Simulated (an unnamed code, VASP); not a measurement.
## P in VASP and in the unnamed code

```
P
1.0
    -1.82212    2.70938    1.60199
     1.82212   -2.70938    1.60199
     1.82212    2.70938   -1.60199
P
2
Direct
  0.80331 0.05331 0.75000
  0.19669 0.94669 0.25000
```

Alike in both runs: task single point; functional PBEsol; k mesh 20 × 20 × 20; occupations gaussian, width 0.15 eV; no spin polarisation.

|  | VASP | unnamed code |
| --- | --- | --- |
| version | VASP 6.6.1 | unnamed code |
| potentials or method | VASP PAW PBE potentials, release 64 (P) | scalar-relativistic, plane waves, PAW |
| plane-wave cutoff (eV) | 520 | 420 |
| valence electrons in the cell | 10 | 10 |

|  | VASP | unnamed code | unnamed code less VASP |
| --- | --- | --- | --- |
| gap on the k mesh at the Fermi level (eV) | none | none | - |
| pressure (GPa) | -1.4 | -1.5 | -0.04 |
| traceless stress, the component that is largest in VASP (GPa) | 18.96 | 18.80 | -0.159 |
| rms of the force components (eV/Å) | 0.595 | 0.607 | +0.0122 |

VASP's potentials were made for PBE, not for PBEsol. Atom by atom the forces differ by 0.012 eV/Å (rms over components). A gap of «none» marks a metal or a gap that the smearing closes. The functional is the same, so the differences come from potentials, cutoffs and numerics.

Cost of the runs:

|  | VASP | unnamed code |
| --- | --- | --- |
| wall time | not given | 14 s |
| run on | 1 core | 1 thread |
| processor | AMD EPYC 9R45 (Zen 5) | Intel Xeon Platinum 8488C (Sapphire Rapids) |
| launch command | `mpirun -np 1 vasp_std > vasp.out` | `dft run input.yaml --threads 1 --pin off --max-ram 2560MiB --backend cpu --events-out ev --progress --plain --runs-dir out` |

Each time is that of a single run on a host shared with other jobs, which can slow it. A run may also have computed things that aren't shown. The unnamed code was a development build.
